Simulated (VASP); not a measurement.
# Ir: single point with PBE

The system is Ir.

```
Ir
1.0
    -2.15410    2.15410    1.18826
     2.15410   -2.15410    1.18826
     2.15410    2.15410   -1.18826
Ir
2
Cartesian
  0.0000 -1.0771 -0.2971
  0.0000 1.0771 0.2971
```

```json
{
  "Program": "VASP 6.6.1",
  "Task": "single point",
  "Functional": "PBE",
  "Potentials or basis": "VASP PAW PBE potentials, release 64 (Ir_sv_GW)",
  "Cutoff": "560 eV",
  "k mesh": "18 × 18 × 18",
  "Occupations": "fermi-dirac, width 0.05 eV",
  "Spin": "no spin polarisation"
}
```

```
Pressure               : 265.7 GPa
Band gap on the k mesh : zero (bands 17 and 18 overlap by 4.69 eV)
```

Stress tensor (GPa, compression positive):
```
265.89   0.00   0.00
  0.00 265.89   0.00
  0.00   0.00 265.31
```

Levels at points of the mesh, in eV from the Fermi level:
| k point | band 15 | band 16 | band 17 | band 18 | band 19 | band 20 |
| --- | --- | --- | --- | --- | --- | --- |
| (0.00, 0.00, 0.00) | -1.79 | -1.69 | -1.69 | 2.86 | 5.12 | 6.67 |
| (0.50, 0.00, 0.00) | -2.22 | -1.33 | 1.04 | 1.16 | 5.19 | 9.06 |
| (0.50, 0.50, 0.00) | -2.91 | -2.91 | 0.25 | 0.25 | 0.95 | 0.95 |
| (0.50, 0.50, 0.50) | -2.21 | -2.21 | -0.85 | -0.85 | -0.60 | -0.60 |

Run time: 4.2 min on 1 thread of AMD EPYC 7R13 Processor (Zen 3), on a shared host, peak memory 0.33 GiB.

Caveat: the cell stands under pressure; spin-orbit coupling is left out, which moves the levels of the heavy elements.
